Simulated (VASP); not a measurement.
Here is a VASP 6.6.1 calculation.

File INCAR:

```
SYSTEM = Li2B3
ALGO = Normal
EDIFF = 1E-7
EDIFFG = -0.08
ENCUT = 750
GGA = PE
GGA_COMPAT = .False.
IBRION = 2
ISIF = 3
ISMEAR = 0
LASPH = .True.
LCHARG = .False.
LREAL = .False.
LWAVE = .False.
NELM = 120
NELMIN = 4
NSW = 36
PREC = Accurate
SIGMA = 0.2
```

KPOINTS

```
k-points
0
Gamma
  5 5 3
  0 0 0
```

File POSCAR:

```
Li2B3
1.0
    3.3815445400      0.0000000000      0.0000000000
   -1.6907722700      2.9285034700      0.0000000000
    0.0000000000      0.0000000000      4.9688874900
Li B
2 3
Direct
    0.6666666700      0.3333333300      0.7625471300
    0.6666666700      0.3333333300      0.2374528700
    0.0000000000      0.0000000000      0.8152471700
    0.0000000000      0.0000000000      0.1847528300
    0.0000000000      0.0000000000      0.5000000000
```

Potentials or basis: VASP PAW PBE potentials, release 64 (Li_sv, B).

Launch:

```sh
$ cat potpaw_PBE.64/Li_sv/POTCAR potpaw_PBE.64/B/POTCAR > POTCAR
$ mpirun -np 1 vasp_std > vasp.out
```

Q: Estimate the relaxed cell.

A: a = 3.947 Å, b = 3.947 Å, c = 4.686 Å, α = 90.00°, β = 90.00°, γ = 120.00°.

Q: Predict the relaxed volume.

A: 12.64 Å³/atom.

Q: What does it give for the space group after relaxing (to 0.1 Å)?

A: P-6m2 (No. 187).

Q: Predict the band gap on the k mesh.

A: Zero (an odd number of electrons rules out a gap without spin polarisation).

The path:
```csv
step,energy change (eV),largest force (eV/Å),pressure (GPa),volume (Å³)
1,0.0000,3.7599,8.45,49.21
2,-0.9535,9.9521,21.62,52.31
3,-1.6994,0.7844,11.86,51.37
4,-1.7042,1.2190,12.34,51.45
5,-2.0507,1.2431,3.97,57.60
6,-2.0673,2.0328,1.64,60.23
7,-2.1168,1.2031,-2.21,66.26
8,-2.1564,0.1539,-1.02,63.80
9,-2.1591,0.0691,0.29,63.02
10,-2.1595,0.0683,-0.06,63.22
```

Caveat: the k points lie up to 0.45 Å⁻¹ apart in the final cell, too coarse for converged energies and pressures of a metal; the volume moved by over 15 % at a fixed basis, so the end points are rough; an odd number of electrons without spin polarisation forces a metal; a magnetic or distorted state may lie lower; the relaxation stopped at a loose force limit of 0.08 eV/Å, so its end isn't a converged minimum.

Timing: the PBE cell relaxation behind this (5 atoms in its input) took 1.7 min of wall time on one MPI rank of AMD EPYC 7R13. The host was shared with other jobs, which can slow a run.
